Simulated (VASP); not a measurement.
# MnS (F-43m) in VASP: notebook

MnS is run at these levels: LDA; tasks: single point.

Program: VASP 6.6.1. These are calculated values, not measurements. Logs are shortened: lines on timing, memory, paths and dates and some standing lists are left out, and cuts for length are marked.

## Step 1: The cell of the first run

The structure is cubic, space group F-43m (No. 216). Conventional cell: a = 5.600 Å, b = 5.600 Å, c = 5.600 Å, α = 90.00°, β = 90.00°, γ = 90.00°. Within 3.2 Å of Mn (site symmetry -43m) lie 4 S at 2.42 Å. Within 3.2 Å of S (site symmetry -43m) lie 4 Mn at 2.42 Å.

## Step 2: Single point, LDA

The input, INCAR:

```
SYSTEM = MnS
PREC = Accurate ; ENCUT = 520
EDIFF = 1E-6 ; ISMEAR = 0
SIGMA = 0.05 ; LREAL = .False.
LASPH = .True. ; NELM = 80
ALGO = Normal ; ISIF = 2
LWAVE = .False. ; LCHARG = .True.
LELF = .True. ; LVHAR = .True.
NBANDS = 16
```

The input, KPOINTS:

```
Automatic mesh
0
Gamma
  10 10 10
  0 0 0
```

The input, POSCAR:

```
MnS
1.0
    0.0000000000      2.8000000000      2.8000000000
    2.8000000000      0.0000000000      2.8000000000
    2.8000000000      2.8000000000      0.0000000000
Mn S
1 1
Direct
    0.0000000000      0.0000000000      0.0000000000
    0.7500000000      0.7500000000      0.7500000000
```

Potentials or basis: VASP PAW LDA potentials, release 64 (Mn_pv, S).

On the command line:

```
cat potpaw_LDA.64/Mn_pv/POTCAR potpaw_LDA.64/S/POTCAR > POTCAR
mpirun -np 1 vasp_std > vasp.out
```

OUTCAR:

```text
SYSTEM = MnS
   PREC = Accurate
   ENCUT = 520
   EDIFF = 1E-6
   ISMEAR = 0
   LREAL = .False.
   LASPH = .True.
   NELM = 80
   ISIF = 2

 ion  position               nearest neighbor table
   1  0.000  0.000  0.000-   2 2.42   2 2.42   2 2.42   2 2.42
   2  0.750  0.750  0.750-   1 2.42   1 2.42   1 2.42   1 2.42

  LATTYP: Found a face centered cubic cell.
 ALAT       =     5.6000000000

  Lattice vectors:

 A1 = (   0.0000000000,   2.8000000000,   2.8000000000)
 A2 = (   2.8000000000,   0.0000000000,   2.8000000000)
 A3 = (   2.8000000000,   2.8000000000,   0.0000000000)

Analysis of symmetry for initial positions (statically):
=====================================================================
 Subroutine PRICEL returns:
 Original cell was already a primitive cell.

 Routine SETGRP: Setting up the symmetry group for a
 face centered cubic supercell.

 Subroutine GETGRP returns: Found 24 space group operations
 (whereof 24 operations were pure point group operations)
 out of a pool of 48 trial point group operations.

The static configuration has the point symmetry T_d .

Analysis of symmetry for dynamics (positions and initial velocities):
=====================================================================
 Subroutine PRICEL returns:
 Original cell was already a primitive cell.

 Routine SETGRP: Setting up the symmetry group for a
 face centered cubic supercell.

 Subroutine GETGRP returns: Found 24 space group operations
 (whereof 24 operations were pure point group operations)
 out of a pool of 48 trial point group operations.

The dynamic configuration has the point symmetry T_d .

 Subroutine INISYM returns: Found 24 space group operations
 (whereof 24 operations are pure point group operations),
 and found     1 'primitive' translations

----------------------------------------------------------------------------------------

                                     Primitive cell

  volume of cell :      43.9040

  direct lattice vectors                    reciprocal lattice vectors
     0.000000000  2.800000000  2.800000000    -0.178571429  0.178571429  0.178571429
     2.800000000  0.000000000  2.800000000     0.178571429 -0.178571429  0.178571429
     2.800000000  2.800000000  0.000000000     0.178571429  0.178571429 -0.178571429

  length of vectors
     3.959797975  3.959797975  3.959797975     0.309294787  0.309294787  0.309294787

  position of ions in fractional coordinates (direct lattice)
     0.000000000  0.000000000  0.000000000
     0.750000000  0.750000000  0.750000000

  ion indices of the primitive-cell ions
   primitive index   ion index
                 1           1
                 2           2

----------------------------------------------------------------------------------------

 KPOINTS: Automatic mesh

Automatic generation of k-mesh.
 Grid dimensions read from file:
 generate k-points for:   10   10   10

 Generating k-lattice:

  Cartesian coordinates                     Fractional coordinates (reciprocal lattice)
    -0.017857143  0.017857143  0.017857143     0.100000000  0.000000000  0.000000000
     0.017857143 -0.017857143  0.017857143     0.000000000  0.100000000  0.000000000
     0.017857143  0.017857143 -0.017857143     0.000000000  0.000000000  0.100000000

  Length of vectors
     0.030929479  0.030929479  0.030929479

  Shift w.r.t. Gamma in fractional coordinates (k-lattice)
     0.000000000  0.000000000  0.000000000

 Subroutine IBZKPT returns following result:
 ===========================================

 Found     47 irreducible k-points:

 Following reciprocal coordinates:
            Coordinates               Weight
  0.000000  0.000000  0.000000      1.000000
  0.100000  0.000000  0.000000      8.000000
  0.200000  0.000000  0.000000      8.000000
  0.300000  0.000000  0.000000      8.000000
  0.400000  0.000000  0.000000      8.000000
  0.500000  0.000000  0.000000      4.000000
[... 16 lines left out ...]
  0.300000  0.300000  0.000000      6.000000
  0.400000  0.300000  0.000000     24.000000
 [... further k-points ...]
   k-points           NKPTS =     47   k-points in BZ     NKDIM =     47   number of bands    NBANDS=     16
   number of dos      NEDOS =    301   number of ions     NIONS =      2
   total plane-waves  NPLWV =  27000
   dimension x,y,z NGX =    30 NGY =   30 NGZ =   30
   dimension x,y,z NGXF=    60 NGYF=   60 NGZF=   60
   ions per type =               1   1
   NGX,Y,Z   is equivalent  to a cutoff of  12.60, 12.60, 12.60 a.u.
   NGXF,Y,Z  is equivalent  to a cutoff of  25.19, 25.19, 25.19 a.u.
 SYSTEM =  MnS
   PREC   = accura    normal or accurate (medium, high low for compatibility)
   ISTART =      0    job   : 0-new  1-cont  2-samecut
   ICHARG =      2    charge: 1-file 2-atom 10-const
   ISPIN  =      1    spin polarized calculation?
   LNONCOLLINEAR =      F non collinear calculations
   LSORBIT =      F    spin-orbit coupling
   LASPH  =      T    aspherical Exc in radial PAW
   ENCUT  =  520.0 eV  38.22 Ry    6.18 a.u.   7.36  7.36  7.36*2*pi/ulx,y,z
   NELM   =     80;   NELMIN=  2; NELMDL= -5     # of ELM steps
   EDIFF  = 0.1E-05   stopping-criterion for ELM
   LREAL  =      F    real-space projection
   EDIFFG = 0.1E-04   stopping-criterion for IOM
   NSW    =      0    number of steps for IOM
   IBRION =     -1    ionic relax: 0-MD 1-quasi-New 2-CG
   NFREE  =      0    steps in history (QN), initial steepest desc. (CG)
   ISIF   =      2    stress and relaxation
   ISYM   =      2    0-nonsym 1-usesym 2-fastsym
   POTIM  = 0.5000    time-step for ionic-motion
   TEBEG  =    0.0;   TEEND  =   0.0 temperature during run
   PSTRESS=    0.0 pullay stress
   NELECT =      19.0000    total number of electrons
   NUPDOWN=      -1.0000    fix difference up-down
   EMIN   =  10.00;   EMAX   =-10.00  energy-range for DOS
   EFERMI =   0.00;   METHOD = LEGACY
   ISMEAR =     0;   SIGMA  =   0.05  broadening in eV -4-tet -1-fermi 0-gaus
   EFERMI_NEDOS =   21; number of points for ismear=-14 and -15
   IALGO  =     38    algorithm
   IMIX   =      4    mixing-type and parameters
     AMIX     =   0.40;   BMIX     =  1.00
     AMIX_MAG =   1.60;   BMIX_MAG =  1.00
  volume/ion in A,a.u.               =      21.95       148.14
  Fermi-wavevector in a.u.,A,eV,Ry     =   1.238297  2.340041 20.862879  1.533378
  Thomas-Fermi vector in A             =   2.372828
   LORBIT       =      0    0 simple, 1 ext, 2 COOP (PROOUT), +10 PAW based schemes
   GGA     = CA    functional components
   LHFCALC =     F    Hartree Fock is set to
   AEXX    =    0.0000 exact exchange contribution
   IVDW    =     0    specifies the selected vdW correction
   LEPSILON=     F    determine dielectric tensor
   LRPA    =     F    only Hartree local field effects (RPA)
 non-spin polarized calculation
 Gauss-broadening in eV      SIGMA  =   0.05
  energy-cutoff  :      520.00
  volume of cell :       43.90
 maximum number of plane-waves:      1243
 NGX is ok and might be reduce to    30
   NGX = 15   NGY = 15   NGZ = 15

 number of electron      18.9999989 magnetization

 Free energy of the ion-electron system (eV)
  ---------------------------------------------------
  ext. energy  EPLUGINS =         0.00000000
  ---------------------------------------------------
  free energy    TOTEN  =       -13.76739066 eV

  energy without entropy =      -13.76090710  energy(sigma->0) =      -13.76414888

 E-fermi :   3.5049     XC(G=0):  -9.7890

 val. band max:        3.5019755210   @ k =   0.5000   0.3000   0.1000
 cond. band min:       3.5081364120   @ k =  -0.3000   0.3000   0.1000
 fundamental gap:      0.0061608909
 Fermi energy:         3.5049260254

 k-point     1 :       0.0000    0.0000    0.0000
  band No.  band energies     occupation
      1     -43.7691      2.00000
      2     -43.7691      2.00000
      3     -43.7691      2.00000
      4      -9.9287      2.00000
      5       0.0569      2.00000
      6       0.0569      2.00000
[... 8 lines left out ...]
     15      10.4262      0.00000
     16      10.4262      0.00000

 k-point     2 :       0.1000    0.0000    0.0000
  band No.  band energies     occupation
      1     -43.7695      2.00000
      2     -43.7692      2.00000
      3     -43.7692      2.00000
      4      -9.8747      2.00000
      5      -0.1204      2.00000
      6       0.0734      2.00000
[... 8 lines left out ...]
     15      10.5769      0.00000
     16      10.5769      0.00000

 k-point     3 :       0.2000    0.0000    0.0000
  band No.  band energies     occupation
      1     -43.7705      2.00000
      2     -43.7693      2.00000
      3     -43.7693      2.00000
      4      -9.7284      2.00000
      5      -0.5391      2.00000
      6       0.1144      2.00000
[... 8 lines left out ...]
     15      10.8839      0.00000
     16      10.8839      0.00000

 k-point     4 :       0.3000    0.0000    0.0000
  band No.  band energies     occupation
      1     -43.7718      2.00000
      2     -43.7695      2.00000
      3     -43.7695      2.00000
      4      -9.5364      2.00000
      5      -0.9989      2.00000
      6       0.1597      2.00000
[... 8 lines left out ...]
     15      11.0324      0.00000
     16      11.0324      0.00000
[... 324 lines left out ...]
 k-point    22 :      -0.2000    0.2000    0.0000
  band No.  band energies     occupation
      1     -43.7717      2.00000
      2     -43.7703      2.00000
      3     -43.7695      2.00000
      4      -9.4718      2.00000
      5      -0.9090      2.00000
      6      -0.0869      2.00000
[... 8 lines left out ...]
     15      10.2710      0.00000
     16      11.3430      0.00000

 k-point    23 :       0.3000    0.3000    0.0000
  band No.  band energies     occupation
      1     -43.7718      2.00000
      2     -43.7701      2.00000
      3     -43.7701      2.00000
      4      -9.4081      2.00000
      5      -1.0608      2.00000
      6       0.1701      2.00000
[... 8 lines left out ...]
     15      12.0285      0.00000
     16      12.7211      0.00000

 k-point    24 :       0.4000    0.3000    0.0000
  band No.  band energies     occupation
      1     -43.7724      2.00000
      2     -43.7705      2.00000
      3     -43.7703      2.00000
      4      -9.2782      2.00000
      5      -1.2086      2.00000
      6       0.1237      2.00000
[... 8 lines left out ...]
     15      11.8016      0.00000
     16      13.0711      0.00000

 [... further k-points ...]

------------------------ aborting loop because EDIFF is reached ----------------------------------------

  FORCE on cell =-STRESS in cart. coord.  units (eV):
  Direction    XX          YY          ZZ          XY          YZ          ZX
  --------------------------------------------------------------------------------------
  -------------------------------------------------------------------------------------
  Total       -7.2079813     -7.2079813     -7.2079813      0.0000000      0.0000000     -0.0000000
  in kB     -263.0389996   -263.0389996   -263.0389996      0.0000000      0.0000000     -0.0000000
  external PRESSURE =    -263.0389996 kB  Pullay stress =       0.0000000 kB

 VOLUME and BASIS-vectors are now :
 -----------------------------------------------------------------------------
  energy-cutoff  :      520.00
  volume of cell :       43.90
      direct lattice vectors                 reciprocal lattice vectors
     0.000000000  2.800000000  2.800000000    -0.178571429  0.178571429  0.178571429
     2.800000000  0.000000000  2.800000000     0.178571429 -0.178571429  0.178571429
     2.800000000  2.800000000  0.000000000     0.178571429  0.178571429 -0.178571429

 POSITION                                       TOTAL-FORCE (eV/Angst)
 -----------------------------------------------------------------------------------
      0.00000      0.00000      0.00000         0.000000      0.000000      0.000000
      4.20000      4.20000      4.20000        -0.000000     -0.000000     -0.000000
 -----------------------------------------------------------------------------------
    total drift:                               -0.000000     -0.000000     -0.000000

  FREE ENERGIE OF THE ION-ELECTRON SYSTEM (eV)
  ---------------------------------------------------
  free  energy   TOTEN  =       -13.7673906609 eV

  energy  without entropy=      -13.7609070970  energy(sigma->0) =      -13.76414888
```

Wall time 34 s (1 thread of Intel Xeon Platinum 8259CL at 2.50GHz (Skylake/Cascade Lake), shared host); peak memory 0.16 GiB.

What came out:

```yaml
Free_energy: -13.7674 eV
Pressure: -26.3 GPa
Band_gap_on_the_k_mesh: zero (an odd number of electrons rules out a gap without spin polarisation)
```

Caveat: the cell stands under tension; an odd number of electrons without spin polarisation forces a metal; a magnetic or distorted state may lie lower; the run has no spin polarisation; semilocal functionals often make such compounds metallic where correlation or magnetic order opens a gap, which also shifts bond lengths. Spin polarisation is off, so any magnetic state and its effect on volume and gap are missing.

## Step 3: Single point, LDA, collinear spin, ferromagnetic start

The input, INCAR:

```
PREC     = Accurate       # precision mode
ENCUT    = 520            # plane-wave cutoff, eV
EDIFF    = 1E-6           # SCF threshold, eV
ISMEAR   = 0              # smearing method
SIGMA    = 0.05           # smearing width, eV
LREAL    = F              # projectors in reciprocal space
LASPH    = T              # aspherical terms in the spheres
NELM     = 150            # most SCF steps
ALGO     = Normal         # electronic algorithm
ISIF     = 2              # what is computed and relaxed
LWAVE    = F              # write WAVECAR
LCHARG   = T              # write CHGCAR
ISPIN    = 2              # spin polarisation
MAGMOM   = 5 0            # initial moments
LORBIT   = 11             # projections on sites
LMAXMIX  = 4              # l up to which the mixer works
LELF     = T              # ELF
LVHAR    = T            
NBANDS   = 20             # bands
```

The input, KPOINTS:

```
Automatic mesh
0
Gamma
  10 10 10
```

POSCAR is that of step 2.

Potentials or basis: VASP PAW LDA potentials, release 64 (Mn_pv, S).

On the command line:

```
cat potpaw_LDA.64/Mn_pv/POTCAR potpaw_LDA.64/S/POTCAR > POTCAR
mpirun -np 1 vasp_std > vasp.out
```

It took 86 s on 1 thread of Intel Xeon Platinum 8259CL at 2.50GHz (Skylake/Cascade Lake), shared host; peak memory 0.19 GiB.

Results (log left out):

```yaml
Free_energy: -14.8289 eV
Pressure: -6.7 GPa
Net_moment: 4.67 μB per cell
Site_moments: Mn +4.13; S +0.08 μB
Valence_electrons_inside_the_program's_atomic_spheres: Mn 11.41; S 3.72
```

Levels at points of the mesh, in eV from the Fermi level:
Spin up:
```
           k point  band 9  band 10  band 11  band 12  band 13  band 14  band 15  band 16
(0.00, 0.00, 0.00)   -2.74     0.58     0.58     0.58     1.14     6.06     6.06     6.06
(0.50, 0.00, 0.00)   -2.63    -2.42    -0.43    -0.43     3.12     6.51     6.51     7.02
(0.50, 0.50, 0.00)   -2.51    -2.29    -1.76    -1.76     3.00     4.53     9.16    10.90
```
Spin down:
```
           k point  band 4  band 5  band 6  band 7  band 8  band 9  band 10  band 11
(0.00, 0.00, 0.00)  -13.35   -3.15   -3.15   -3.15    0.69    0.69     1.83     2.99
(0.50, 0.00, 0.00)  -12.69   -5.01   -3.05   -3.05    0.78    0.82     0.82     1.98
(0.50, 0.50, 0.00)  -12.48   -4.93   -3.13   -3.13   -0.11    0.73     1.10     1.21
```

Caveat: the cell stands under tension; a cell with one magnetic atom can't hold antiferromagnetic order, which such compounds often take; semilocal functionals often make such compounds metallic where correlation or magnetic order opens a gap, which also shifts bond lengths. With open d or f shells a metallic result of LDA can be an artefact of self-interaction; +U or a hybrid may open a gap.

## Step 4: Single point, LDA, collinear spin, ferromagnetic start

The input, INCAR:

```
  PREC = Accurate
  ENCUT = 520
  EDIFF = 1E-7
  ISMEAR = 0
  SIGMA = 0.05
  LREAL = F
  LASPH = T
  NELM = 150
  ALGO = Normal
  ISIF = 2
  LWAVE = F
  LCHARG = T
  ISPIN = 2
  MAGMOM = 4.45 0
  LORBIT = 11
  LMAXMIX = 4
  LELF = T
  LVHAR = T
  NBANDS = 20
```

The input, KPOINTS:

```
regular mesh
0
Gamma
  10 10 10
```

POSCAR is that of step 3.

On the command line:

```
cat potpaw_LDA.64/Mn_pv/POTCAR potpaw_LDA.64/S/POTCAR > POTCAR
mpirun -np 1 vasp_std > vasp.out
```

It took 95 s on 1 thread of Intel Xeon Platinum 8259CL at 2.50GHz (Skylake/Cascade Lake), shared host; peak memory 0.2 GiB.

It converged, with:

```
Free energy                                           : -14.8289 eV
Pressure                                              : -6.8 GPa
Net moment                                            : 4.67 μB per cell
Site moments                                          : Mn +4.13; S +0.08 μB
Valence electrons inside the program's atomic spheres : Mn 11.41; S 3.72
```

Levels at points of the mesh, in eV from the Fermi level:
Spin up:
| k point | band 9 | band 10 | band 11 | band 12 | band 13 | band 14 | band 15 | band 16 |
| --- | --- | --- | --- | --- | --- | --- | --- | --- |
| (0.00, 0.00, 0.00) | -2.74 | 0.59 | 0.59 | 0.59 | 1.14 | 6.06 | 6.06 | 6.06 |
| (0.50, 0.00, 0.00) | -2.63 | -2.42 | -0.43 | -0.43 | 3.12 | 6.51 | 6.51 | 7.02 |
| (0.50, 0.50, 0.00) | -2.51 | -2.29 | -1.76 | -1.76 | 3.00 | 4.53 | 9.16 | 10.90 |
Spin down:
```
           k point  band 3  band 4  band 5  band 6  band 7  band 8  band 9  band 10  band 11  band 12
(0.00, 0.00, 0.00)  -45.84  -13.35   -3.15   -3.15   -3.15    0.69    0.69     1.83     2.99     2.99
(0.50, 0.00, 0.00)  -45.84  -12.69   -5.01   -3.05   -3.05    0.78    0.82     0.82     1.98     1.98
(0.50, 0.50, 0.00)  -45.84  -12.48   -4.93   -3.13   -3.13   -0.11    0.73     1.10     1.21     1.21
```

Caveat: the cell stands under tension; a cell with one magnetic atom can't hold antiferromagnetic order, which such compounds often take; semilocal functionals often make such compounds metallic where correlation or magnetic order opens a gap, which also shifts bond lengths. With open d or f shells a metallic result of LDA can be an artefact of self-interaction; +U or a hybrid may open a gap.
